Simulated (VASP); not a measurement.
# MgB: single point with PBEsol

MgB:

```
Mg B
1.0
     3.02636    0.00000    0.00000
     0.00000    4.37911    0.00000
     0.00000    0.00000    4.53730
Mg B
2 2
Direct
  0.50000 0.00000 0.33964
  0.00000 0.50000 0.66036
  0.00000 0.00000 0.88997
  0.50000 0.50000 0.11003
```

This cell differs from its parent crystal: Ga replaced by B, lengths x 0.913, strained.

```yaml
Program: VASP 6.6.1
Task: single point
Functional: PBEsol
Potentials_or_basis: VASP PAW PBE potentials, release 64 (Mg, B)
Cutoff: 600 eV
k_mesh: 14 × 10 × 10
Occupations: gaussian, width 0.1 eV
Spin: no spin polarisation
```

The pressure is -8.3 GPa and the largest force is 0.243 eV/Å. The band gap on the k mesh is zero (bands 5 and 6 overlap by 5.28 eV).

Forces in eV/Å, atoms in the order of the input:
```
Mg   0.000  0.000 -0.155
Mg   0.000  0.000  0.155
B    0.000  0.000  0.243
B    0.000  0.000 -0.243
```

Stress tensor (GPa, compression positive):
```
 -4.50   0.00   0.00
  0.00  -4.08   0.00
  0.00   0.00 -16.37
```

Levels at points of the mesh, in eV from the Fermi level:
| k point | band 3 | band 4 | band 5 | band 6 | band 7 | band 8 |
| --- | --- | --- | --- | --- | --- | --- |
| (0.00, 0.00, 0.00) | -2.98 | -2.61 | -1.48 | 2.45 | 2.88 | 3.25 |
| (0.50, 0.00, 0.00) | -0.90 | -0.90 | 0.21 | 0.21 | 0.62 | 0.62 |
| (0.00, 0.50, 0.00) | -1.89 | -1.89 | -0.04 | -0.04 | 3.64 | 3.64 |
| (0.50, 0.50, 0.00) | -3.65 | -3.65 | 0.33 | 0.33 | 2.55 | 2.55 |
| (0.00, 0.00, 0.50) | -2.38 | -2.16 | -0.49 | 0.35 | 2.66 | 5.00 |
| (0.50, 0.00, 0.50) | -3.14 | -3.14 | 0.57 | 0.57 | 1.06 | 1.06 |
| (0.00, 0.50, 0.50) | -4.79 | -4.79 | 3.22 | 3.22 | 3.73 | 3.73 |
| (0.50, 0.50, 0.50) | -3.01 | -3.01 | -1.84 | -1.84 | 0.05 | 0.05 |

Run time: 2.8 min on 1 thread of Intel Xeon 8481C, on a shared host, peak memory 0.4 GiB.

Caveat: the cell differs from its parent crystal (Ga replaced by B, lengths x 0.913, strained); the stress differs along the axes, from -16 to -4 GPa; the PAW data sets were made with another functional, which shifts forces and pressure a little.
